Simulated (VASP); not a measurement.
Crystal: In2GeO3.

```
In Ge O
1.0
     3.99430    0.00000    0.00000
    -1.99715    3.45916    0.00000
     0.00000    0.00000    7.14926
In Ge O
2 1 3
Cartesian
  1.9971 1.1531 4.8952
  0.0000 2.3061 2.2540
  0.0000 0.0000 0.0000
  1.9971 1.1531 2.5459
  0.0000 2.3061 4.6034
  0.0000 0.0000 3.5746
```

The cell was generated, and may not be a known phase.

* Program: VASP 6.6.1
* Task: relaxation of cell and atoms
* Functional: PBE
* Potentials or basis: VASP PAW PBE potentials, release 64 (In_d, Ge_d, O_h)
* Cutoff: 1340 eV
* k mesh: 6 × 6 × 4
* Occupations: gaussian, width 0.1 eV
* Spin: no spin polarisation

At the start: pressure -8.4 GPa; volume 16.46 Å³/atom.

Problem. How do energy, volume and symmetry change on relaxing?

Solution. Over 25 steps the energy falls by 679.9 meV/atom and the volume is 15.77 Å³/atom (-4.2 %); space group P-3m1 (No. 164, to 0.1 Å) before and after.

The path:
| step | energy change (eV) | largest force (eV/Å) | pressure (GPa) | volume (Å³) |
| --- | --- | --- | --- | --- |
| 1 | 0.0000 | 1.6861 | -8.39 | 98.78 |
| 2 | -0.5438 | 1.7396 | 4.61 | 86.96 |
| 3 | -0.5448 | 1.7109 | 4.05 | 87.31 |
| 4 | -0.9596 | 1.5049 | 3.86 | 87.40 |
| 5 | -1.5305 | 1.5144 | 3.30 | 87.63 |
| 6 | -1.9006 | 1.5431 | -1.44 | 91.24 |
| 7 | -2.3052 | 1.7877 | -10.76 | 101.35 |
| 8 | -2.3304 | 1.8055 | -8.72 | 98.60 |
| 9 | -2.6592 | 1.7653 | -8.41 | 97.78 |
| 10 | -3.2209 | 1.5857 | -7.45 | 94.52 |
| 11 | -3.5066 | 1.3934 | -4.08 | 91.12 |
| 12 | -3.7179 | 0.7201 | 5.44 | 84.90 |
| 13 | -3.7217 | 0.8453 | 3.96 | 85.67 |
| 14 | -3.8240 | 0.5976 | 3.27 | 86.69 |
| 15 | -3.8799 | 0.6783 | 2.69 | 88.07 |
| 16 | -3.9247 | 0.4696 | -0.03 | 90.15 |
| 17 | -3.9347 | 0.4973 | -1.79 | 91.65 |
| 18 | -3.9748 | 0.4529 | -1.27 | 91.64 |
| 19 | -4.0346 | 0.3553 | 0.41 | 91.61 |
| 20 | -4.0379 | 0.3337 | 0.99 | 91.59 |
| 21 | -4.0645 | 0.2057 | 0.40 | 93.04 |
| 22 | -4.0758 | 0.1728 | -0.42 | 95.11 |
| 23 | -4.0762 | 0.1232 | -0.30 | 94.77 |
| 24 | -4.0793 | 0.0453 | 0.13 | 94.66 |
| 25 | -4.0794 | 0.0360 | 0.19 | 94.65 |

Final structure:
```
CELL_PARAMETERS angstrom
3.31466 0.00000 0.00000
-1.65733 2.87058 0.00000
0.00000 0.00000 9.94737
ATOMIC_POSITIONS crystal
In 0.66667 0.33333 0.65002
In 0.33333 0.66667 0.34998
Ge 0.00000 0.00000 0.00000
O 0.66667 0.33333 0.25882
O 0.33333 0.66667 0.74118
O 0.00000 0.00000 0.50000
```

Caveat: a cell axis changed by over 15 % at a fixed basis, so the end point is rough.

The PBE cell relaxation behind this (6 atoms in its input) needed 88 min of wall time on one MPI rank of Intel Xeon 6975P-C (Granite Rapids). Launch command: `mpirun -np 1 vasp_std > vasp.out`. The host was shared with other jobs, which can slow a run.
